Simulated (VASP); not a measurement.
# ScW (P-6m2) in VASP: notebook

ScW is run at these levels: PBE; tasks: single point.

All numbers are computed with VASP 6.6.1; they aren't measurements. Logs are shortened: lines on timing, memory, paths and dates and some standing lists are left out, and cuts for length are marked.

## 1. The cell of the first run

The structure is hexagonal, space group P-6m2 (No. 187). The conventional cell has a = 2.939 Å, b = 2.939 Å, c = 4.949 Å, α = 90.00°, β = 90.00°, γ = 120.00°. Within 3.9 Å of Sc (site symmetry -6m2) lie 6 Sc at 2.94 Å and 6 W at 3.00 Å. Within 3.9 Å of W (site symmetry -6m2) lie 6 W at 2.94 Å and 6 Sc at 3.00 Å.

The cell was generated, and may not be a known phase.

## 2. Single point, PBE

Input file INCAR:

```
  PREC = Accurate
  ENCUT = 500
  EDIFF = 1E-6
  ISMEAR = 0
  SIGMA = 0.2
  LREAL = False
  LASPH = True
  NELM = 120
  ALGO = Normal
  ISIF = 2
  LWAVE = False
  LCHARG = False
  GGA = PE
  NBANDS = 20
  GGA_COMPAT = False
```

Input file KPOINTS:

```
Automatic mesh
0
Gamma
  8 8 4
```

Input file POSCAR:

```
ScW
1.0
    2.9386190868      0.0000000000      0.0000000000
   -1.4693095434      2.5449187812      0.0000000000
    0.0000000000      0.0000000000      4.9485919578
Sc W
1 1
Direct
    0.3333333333      0.6666666667      0.0000000000
    0.6666666667      0.3333333333      0.5000000000
```

Potentials or basis: VASP PAW PBE potentials, release 64 (Sc_sv, W_sv).

Launch:

```bash
cat potpaw_PBE.64/Sc_sv/POTCAR potpaw_PBE.64/W_sv/POTCAR > POTCAR
mpirun -np 1 vasp_std > vasp.out
```

OUTCAR:

```text
PREC = Accurate
   ENCUT = 500
   EDIFF = 1E-6
   ISMEAR = 0
   LREAL = False
   LASPH = True
   NELM = 120
   ISIF = 2
   GGA = PE

 ion  position               nearest neighbor table
   1  0.333  0.667  0.000-   2 3.00   2 3.00   2 3.00   2 3.00   2 3.00   2 3.00
   2  0.667  0.333  0.500-   1 3.00   1 3.00   1 3.00   1 3.00   1 3.00   1 3.00

  LATTYP: Found a hexagonal cell.
 ALAT       =     2.9386190868
 C/A-ratio  =     1.6839855087

  Lattice vectors:

 A1 = (   2.9386190868,   0.0000000000,   0.0000000000)
 A2 = (  -1.4693095434,   2.5449187812,   0.0000000000)
 A3 = (   0.0000000000,   0.0000000000,   4.9485919578)

Analysis of symmetry for initial positions (statically):
=====================================================================
 Subroutine PRICEL returns:
 Original cell was already a primitive cell.

 Routine SETGRP: Setting up the symmetry group for a
 hexagonal supercell.

 Subroutine GETGRP returns: Found 12 space group operations
 (whereof 12 operations were pure point group operations)
 out of a pool of 24 trial point group operations.

The static configuration has the point symmetry D_3h.

Analysis of symmetry for dynamics (positions and initial velocities):
=====================================================================
 Subroutine PRICEL returns:
 Original cell was already a primitive cell.

 Routine SETGRP: Setting up the symmetry group for a
 hexagonal supercell.

 Subroutine GETGRP returns: Found 12 space group operations
 (whereof 12 operations were pure point group operations)
 out of a pool of 24 trial point group operations.

The dynamic configuration has the point symmetry D_3h.

 Subroutine INISYM returns: Found 12 space group operations
 (whereof 12 operations are pure point group operations),
 and found     1 'primitive' translations

----------------------------------------------------------------------------------------

                                     Primitive cell

  volume of cell :      37.0083

  direct lattice vectors                    reciprocal lattice vectors
     2.938619087  0.000000000  0.000000000     0.340295891  0.196469924  0.000000000
    -1.469309543  2.544918781  0.000000000     0.000000000  0.392939848  0.000000000
     0.000000000  0.000000000  4.948591958     0.000000000  0.000000000  0.202077684

  length of vectors
     2.938619087  2.938619087  4.948591958     0.392939848  0.392939848  0.202077684

  position of ions in fractional coordinates (direct lattice)
     0.333333333  0.666666667  0.000000000
     0.666666667  0.333333333  0.500000000

  ion indices of the primitive-cell ions
   primitive index   ion index
                 1           1
                 2           2

----------------------------------------------------------------------------------------

 KPOINTS: Automatic mesh

Automatic generation of k-mesh.
 Grid dimensions read from file:
 generate k-points for:    8    8    4

 Generating k-lattice:

  Cartesian coordinates                     Fractional coordinates (reciprocal lattice)
     0.042536986  0.024558741  0.000000000     0.125000000  0.000000000  0.000000000
     0.000000000  0.049117481  0.000000000     0.000000000  0.125000000  0.000000000
     0.000000000  0.000000000  0.050519421     0.000000000  0.000000000  0.250000000

  Length of vectors
     0.049117481  0.049117481  0.050519421

  Shift w.r.t. Gamma in fractional coordinates (k-lattice)
     0.000000000  0.000000000  0.000000000

 Subroutine IBZKPT returns following result:
 ===========================================

 Found     30 irreducible k-points:

 Following reciprocal coordinates:
            Coordinates               Weight
  0.000000  0.000000  0.000000      1.000000
  0.125000 -0.000000  0.000000      6.000000
  0.250000 -0.000000  0.000000      6.000000
  0.375000 -0.000000  0.000000      6.000000
  0.500000 -0.000000  0.000000      3.000000
  0.125000  0.125000  0.000000      6.000000
[... 16 lines left out ...]
  0.250000 -0.000000  0.500000      6.000000
  0.375000 -0.000000  0.500000      6.000000
 [... further k-points ...]
   k-points           NKPTS =     30   k-points in BZ     NKDIM =     30   number of bands    NBANDS=     20
   number of dos      NEDOS =    301   number of ions     NIONS =      2
   total plane-waves  NPLWV =  20736
   dimension x,y,z NGX =    24 NGY =   24 NGZ =   36
   dimension x,y,z NGXF=    48 NGYF=   48 NGZF=   72
   ions per type =               1   1
   NGX,Y,Z   is equivalent  to a cutoff of  13.58, 13.58, 12.09 a.u.
   NGXF,Y,Z  is equivalent  to a cutoff of  27.15, 27.15, 24.19 a.u.
 SYSTEM =  unknown system
   PREC   = accura    normal or accurate (medium, high low for compatibility)
   ISTART =      0    job   : 0-new  1-cont  2-samecut
   ICHARG =      2    charge: 1-file 2-atom 10-const
   ISPIN  =      1    spin polarized calculation?
   LNONCOLLINEAR =      F non collinear calculations
   LSORBIT =      F    spin-orbit coupling
   LASPH  =      T    aspherical Exc in radial PAW
   ENCUT  =  500.0 eV  36.75 Ry    6.06 a.u.   5.36  5.36  9.02*2*pi/ulx,y,z
   NELM   =    120;   NELMIN=  2; NELMDL= -5     # of ELM steps
   EDIFF  = 0.1E-05   stopping-criterion for ELM
   LREAL  =      F    real-space projection
   EDIFFG = 0.1E-04   stopping-criterion for IOM
   NSW    =      0    number of steps for IOM
   IBRION =     -1    ionic relax: 0-MD 1-quasi-New 2-CG
   NFREE  =      0    steps in history (QN), initial steepest desc. (CG)
   ISIF   =      2    stress and relaxation
   ISYM   =      2    0-nonsym 1-usesym 2-fastsym
   POTIM  = 0.5000    time-step for ionic-motion
   TEBEG  =    0.0;   TEEND  =   0.0 temperature during run
   PSTRESS=    0.0 pullay stress
   NELECT =      25.0000    total number of electrons
   NUPDOWN=      -1.0000    fix difference up-down
   EMIN   =  10.00;   EMAX   =-10.00  energy-range for DOS
   EFERMI =   0.00;   METHOD = LEGACY
   ISMEAR =     0;   SIGMA  =   0.20  broadening in eV -4-tet -1-fermi 0-gaus
   EFERMI_NEDOS =   21; number of points for ismear=-14 and -15
   IALGO  =     38    algorithm
   IMIX   =      4    mixing-type and parameters
     AMIX     =   0.40;   BMIX     =  1.00
     AMIX_MAG =   1.60;   BMIX_MAG =  1.00
  volume/ion in A,a.u.               =      18.50       124.87
  Fermi-wavevector in a.u.,A,eV,Ry     =   1.436443  2.714485 28.073852  2.063370
  Thomas-Fermi vector in A             =   2.555631
   LORBIT       =      0    0 simple, 1 ext, 2 COOP (PROOUT), +10 PAW based schemes
   GGA     = PE    functional components
   LHFCALC =     F    Hartree Fock is set to
   AEXX    =    0.0000 exact exchange contribution
   IVDW    =     0    specifies the selected vdW correction
   LEPSILON=     F    determine dielectric tensor
   LRPA    =     F    only Hartree local field effects (RPA)
 non-spin polarized calculation
 Gauss-broadening in eV      SIGMA  =   0.20
  energy-cutoff  :      500.00
  volume of cell :       37.01
 maximum number of plane-waves:       967
 NGX is ok and might be reduce to    24
   NGX = 11   NGY = 11   NGZ = 19

 number of electron      25.0000002 magnetization

 Free energy of the ion-electron system (eV)
  ---------------------------------------------------
  ext. energy  EPLUGINS =         0.00000000
  ---------------------------------------------------
  free energy    TOTEN  =       -18.36429400 eV

  energy without entropy =      -18.31399074  energy(sigma->0) =      -18.33914237

 E-fermi :   7.4272     XC(G=0): -11.9290

 val. band max:        7.3952175989   @ k =   0.3750   0.1250   0.2500
 cond. band min:       7.4622272202   @ k =   0.2500   0.1250   0.2500
 fundamental gap:      0.0670096213
 Fermi energy:         7.4272006366

 k-point     1 :       0.0000    0.0000    0.0000
  band No.  band energies     occupation
      1     -66.4467      2.00000
      2     -41.6035      2.00000
      3     -30.6979      2.00000
      4     -30.2626      2.00000
      5     -30.2626      2.00000
      6     -20.1968      2.00000
[... 12 lines left out ...]
     19      11.7639      0.00000
     20      11.7639      0.00000

 k-point     2 :       0.1250   -0.0000    0.0000
  band No.  band energies     occupation
      1     -66.4398      2.00000
      2     -41.5829      2.00000
      3     -30.6833      2.00000
      4     -30.3600      2.00000
      5     -30.2855      2.00000
      6     -20.1802      2.00000
[... 12 lines left out ...]
     19      11.8907      0.00000
     20      12.6869      0.00000

 k-point     3 :       0.2500   -0.0000    0.0000
  band No.  band energies     occupation
      1     -66.4233      2.00000
      2     -41.5329      2.00000
      3     -30.6479      2.00000
      4     -30.5900      2.00000
      5     -30.3405      2.00000
      6     -20.2979      2.00000
[... 12 lines left out ...]
     19      12.0640      0.00000
     20      14.5447      0.00000

 k-point     4 :       0.3750   -0.0000    0.0000
  band No.  band energies     occupation
      1     -66.4067      2.00000
      2     -41.4823      2.00000
      3     -30.8131      2.00000
      4     -30.6124      2.00000
      5     -30.3948      2.00000
      6     -20.5823      2.00000
[... 12 lines left out ...]
     19      12.1386      0.00000
     20      15.3404      0.00000

 k-point     5 :       0.5000   -0.0000    0.0000
  band No.  band energies     occupation
      1     -66.3999      2.00000
      2     -41.4611      2.00000
      3     -30.9036      2.00000
      4     -30.5976      2.00000
      5     -30.4171      2.00000
      6     -20.6972      2.00000
[... 12 lines left out ...]
     19      13.1807      0.00000
     20      13.7649      0.00000
[... 353 lines left out ...]
      6     -20.2340      2.00000
[... 12 lines left out ...]
     19      11.5506      0.00000
     20      11.5506      0.00000

 k-point    22 :       0.1250   -0.0000    0.5000
  band No.  band energies     occupation
      1     -66.4398      2.00000
      2     -41.5842      2.00000
      3     -30.6737      2.00000
      4     -30.3604      2.00000
      5     -30.2854      2.00000
      6     -20.2108      2.00000
[... 12 lines left out ...]
     19      11.4453      0.00000
     20      11.5182      0.00000

 k-point    23 :       0.2500   -0.0000    0.5000
  band No.  band energies     occupation
      1     -66.4233      2.00000
      2     -41.5336      2.00000
      3     -30.6428      2.00000
      4     -30.5914      2.00000
      5     -30.3403      2.00000
      6     -20.2928      2.00000
[... 12 lines left out ...]
     19      11.3287      0.00000
     20      11.4752      0.00000

 k-point    24 :       0.3750   -0.0000    0.5000
  band No.  band energies     occupation
      1     -66.4067      2.00000
      2     -41.4824      2.00000
      3     -30.8154      2.00000
      4     -30.6117      2.00000
      5     -30.3946      2.00000
      6     -20.5741      2.00000
[... 12 lines left out ...]
     19      11.9605      0.00000
     20      12.0259      0.00000

 [... further k-points ...]
[... 5 lines left out ...]
  --------------------------------------------------------------------------------------
  -------------------------------------------------------------------------------------
  Total       -0.0334553     -0.0334553      0.1025114      0.0000000      0.0000000      0.0000000
  in kB       -1.4483607     -1.4483607      4.4379671      0.0000000      0.0000000      0.0000000
  external PRESSURE =       0.5137486 kB  Pullay stress =       0.0000000 kB

 VOLUME and BASIS-vectors are now :
 -----------------------------------------------------------------------------
  energy-cutoff  :      500.00
  volume of cell :       37.01
      direct lattice vectors                 reciprocal lattice vectors
     2.938619087  0.000000000  0.000000000     0.340295891  0.196469924  0.000000000
    -1.469309543  2.544918781  0.000000000     0.000000000  0.392939848  0.000000000
     0.000000000  0.000000000  4.948591958     0.000000000  0.000000000  0.202077684

 POSITION                                       TOTAL-FORCE (eV/Angst)
 -----------------------------------------------------------------------------------
     -0.00000      1.69661      0.00000         0.000000      0.000000      0.000000
      1.46931      0.84831      2.47430        -0.000000     -0.000000      0.000000
 -----------------------------------------------------------------------------------
    total drift:                                0.000000     -0.000000      0.000000

  FREE ENERGIE OF THE ION-ELECTRON SYSTEM (eV)
  ---------------------------------------------------
  free  energy   TOTEN  =       -18.3642940002 eV

  energy  without entropy=      -18.3139907450  energy(sigma->0) =      -18.33914237
```

Wall time 18 s (1 thread of Intel Xeon 8259CL, shared host); peak memory 0.17 GiB.

What came out:

| Property | Result |
| --- | --- |
| Free energy | -18.3643 eV |
| Pressure | 0.1 GPa |
| Band gap on the k mesh | zero (an odd number of electrons rules out a gap without spin polarisation) |

Stress tensor (GPa, compression positive):
```
-0.14  0.00  0.00
 0.00 -0.14  0.00
 0.00  0.00  0.44
```

Levels at points of the mesh, in eV from the Fermi level:
```
           k point  band 9  band 10  band 11  band 12  band 13  band 14  band 15  band 16
(0.00, 0.00, 0.00)   -7.45    -3.82    -0.14    -0.14     0.27     0.53     1.95     1.95
(0.50, 0.00, 0.00)   -4.12    -2.94    -2.45    -0.63     0.43     0.45     1.13     4.54
(0.00, 0.00, 0.50)   -6.48    -4.17    -1.49    -0.24    -0.24     0.45     1.21     1.21
(0.50, 0.00, 0.50)   -4.18    -3.50    -1.92    -0.82     1.03     1.30     1.75     2.96
```

Caveat: spin-orbit coupling is left out, which moves the levels of the heavy elements.

## 3. Single point, PBE

INCAR is that of step 2.

Input file KPOINTS:

```
regular mesh
0
Gamma
  7 7 6
```

Input file POSCAR:

```
ScW
1.0
    2.9327852959      0.0000000000      0.0000000000
   -1.4663926480      2.5398665701      0.0000000000
    0.0000000000      0.0000000000      4.9698758176
Sc W
1 1
Direct
    0.6666666667      0.3333333333      0.0000000000
    0.0000000000      0.0000000000      0.5000000000
```

Potentials or basis: VASP PAW PBE potentials, release 64 (Sc_sv, W_sv).

Launch:

```bash
cat potpaw_PBE.64/Sc_sv/POTCAR potpaw_PBE.64/W_sv/POTCAR > POTCAR
mpirun -np 1 vasp_std > vasp.out
```

OUTCAR:

```text
PREC = Accurate
   ENCUT = 500
   EDIFF = 1E-6
   ISMEAR = 0
   LREAL = False
   LASPH = True
   NELM = 120
   ISIF = 2
   GGA = PE

 ion  position               nearest neighbor table
   1  0.667  0.333  0.000-   2 3.01   2 3.01   2 3.01   2 3.01   2 3.01   2 3.01
   2  0.000  0.000  0.500-   1 3.01   1 3.01   1 3.01   1 3.01   1 3.01   1 3.01

  LATTYP: Found a hexagonal cell.
 ALAT       =     2.9327852959
 C/A-ratio  =     1.6945924492

  Lattice vectors:

 A1 = (   2.9327852959,   0.0000000000,   0.0000000000)
[... 188 lines left out ...]
      2     -41.6097      2.00000
      3     -30.7015      2.00000
      4     -30.2546      2.00000
      5     -30.2546      2.00000
      6     -20.2006      2.00000
[... 541 lines left out ...]
     19      14.0918      0.00000
     20      14.9938      0.00000

 [... further k-points ...]
[... 5 lines left out ...]
  --------------------------------------------------------------------------------------
  -------------------------------------------------------------------------------------
  Total       -0.0009504     -0.0009504      0.0322506      0.0000000      0.0000000      0.0000000
  in kB       -0.0411318     -0.0411318      1.3957612      0.0000000      0.0000000      0.0000000
  external PRESSURE =       0.4378325 kB  Pullay stress =       0.0000000 kB

 VOLUME and BASIS-vectors are now :
 -----------------------------------------------------------------------------
  energy-cutoff  :      500.00
  volume of cell :       37.02
      direct lattice vectors                 reciprocal lattice vectors
     2.932785296  0.000000000  0.000000000     0.340972795  0.196860735  0.000000000
    -1.466392648  2.539866570  0.000000000     0.000000000  0.393721470  0.000000000
     0.000000000  0.000000000  4.969875818     0.000000000  0.000000000  0.201212271

 POSITION                                       TOTAL-FORCE (eV/Angst)
 -----------------------------------------------------------------------------------
      1.46639      0.84662      0.00000        -0.000000      0.000000      0.000000
      0.00000      0.00000      2.48494         0.000000     -0.000000      0.000000
 -----------------------------------------------------------------------------------
    total drift:                               -0.000000      0.000000      0.000000

  FREE ENERGIE OF THE ION-ELECTRON SYSTEM (eV)
  ---------------------------------------------------
  free  energy   TOTEN  =       -18.3641585233 eV

  energy  without entropy=      -18.3126925578  energy(sigma->0) =      -18.33842554
```

stdout:

```text
POSCAR found type information on POSCAR ScW
 POSCAR found :  2 types and       2 ions
 scaLAPACK will be used
 LDA part: xc-table for (Slater+PW92), standard interpolation
 POSCAR, INCAR and KPOINTS ok, starting setup
 FFT: planning ... GRIDC
 FFT: planning ... GRID_SOFT
 FFT: planning ... GRID
 WAVECAR not read
 entering main loop
```

It took 20 s on 1 thread of Intel Xeon 8259CL, shared host; peak memory 0.17 GiB.

Results:

```
Free energy            : -18.3642 eV
Pressure               : 0.0 GPa
Band gap on the k mesh : zero (an odd number of electrons rules out a gap without spin polarisation)
```

Caveat: spin-orbit coupling is left out, which moves the levels of the heavy elements.

The gap in the log of VASP goes by the Fermi energy; the results here count the filled bands.